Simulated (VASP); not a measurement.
Here is a VASP 6.6.1 calculation.

The input INCAR:

```
SYSTEM = EuBi
PREC = Accurate
ENCUT = 520
EDIFF = 1E-6
ISMEAR = 0
SIGMA = 0.05
LREAL = .FALSE.
LASPH = .TRUE.
NELM = 150
ALGO = Normal
ISIF = 2
LWAVE = .FALSE.
LCHARG = .FALSE.
ISPIN = 2
MAGMOM = 6 0
LORBIT = 11
LMAXMIX = 6
GGA = PE
NBANDS = 27
```

KPOINTS

```
Automatic mesh
0
G
  10 10 8
  0 0 0
```

POSCAR

```
EuBi
1.0
    4.2571105085      0.0000000000      0.0000000000
   -2.1285552542      3.6867658471      0.0000000000
    0.0000000000      0.0000000000      4.5948271663
Eu Bi
1 1
Direct
    0.0000000000      0.0000000000      0.0000000000
    0.6666666667      0.3333333333      0.5000000000
```

Potentials or basis: VASP PAW PBE potentials, release 64 (Eu, Bi_d).

Launch:

```bash
$ cat potpaw_PBE.64/Eu/POTCAR potpaw_PBE.64/Bi_d/POTCAR > POTCAR
$ mpirun -np 1 vasp_std > vasp.out
```

**Question.** Predict the site moments.

**Answer.** Eu +6.54; Bi -0.06 μB.

**Question.** Estimate the net moment.

**Answer.** 6.79 μB per cell.

**Question.** Predict the pressure.

**Answer.** -0.2 GPa.

Stress tensor (GPa, compression positive):
```
-0.11  0.00  0.00
 0.00 -0.11  0.00
 0.00  0.00 -0.27
```

 The state reached can hang on the start; a lower one may exist.

Run time: the PBE single point behind this (2 atoms in its input) took 2.2 min of wall time on one MPI rank of Intel Xeon 6975P-C (Granite Rapids). The host was shared with other jobs.
